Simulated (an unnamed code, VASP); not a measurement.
One calculation of Al3CoRu2, two programs

```
CELL_PARAMETERS angstrom
4.18544 0.00000 0.00000
-2.09272 3.62470 0.00000
0.00000 0.00000 5.13063
ATOMIC_POSITIONS crystal
Al 0.66667 0.33333 0.83644
Al 0.33333 0.66667 0.16356
Al 0.00000 0.00000 0.50000
Co 0.00000 0.00000 0.00000
Ru 0.66667 0.33333 0.32851
Ru 0.33333 0.66667 0.67149
```

Alike in both runs: task single point; functional PBE; k mesh 12 × 12 × 8; occupations gaussian, width 0.1 eV; no spin polarisation.

|  | VASP | unnamed code |
| --- | --- | --- |
| version | VASP 6.6.1 | unnamed code |
| potentials or method | VASP PAW PBE potentials, release 64 (Al, Co, Ru_pv) | scalar-relativistic, plane waves, PAW |
| plane-wave cutoff (eV) | 520 | 420 |
| valence electrons in the cell | 46 | 58 |

```tsv
	VASP	unnamed code	unnamed code less VASP
gap on the k mesh at the Fermi level (eV)	none	none	-
pressure (GPa)	0.7	0.0	-0.68
```

A gap of «none» marks a metal or a gap that the smearing closes. With one functional, cell and mesh, what is left measures potentials, basis and numerics. VASP's potentials hold 46 valence electrons a cell and the unnamed code's 58, so a difference there can come from the potentials and not from the codes.

Time and hardware:

|  | VASP | unnamed code |
| --- | --- | --- |
| wall time | not given | 70 s |
| run on | 1 core | 1 thread |
| processor | AMD EPYC 9R45 (Zen 5) | AMD EPYC 9R45 (Zen 5) |
| launch command | `mpirun -np 1 vasp_std > vasp.out` | `dft run input.yaml --threads 1 --pin off --max-ram 2560MiB --backend cpu --events-out ev --progress --plain --runs-dir out` |

Each time is that of a single run on a shared host, so it is rough. A time includes anything else that the run computed. The unnamed code was a development build. These times show the scale of the cost.
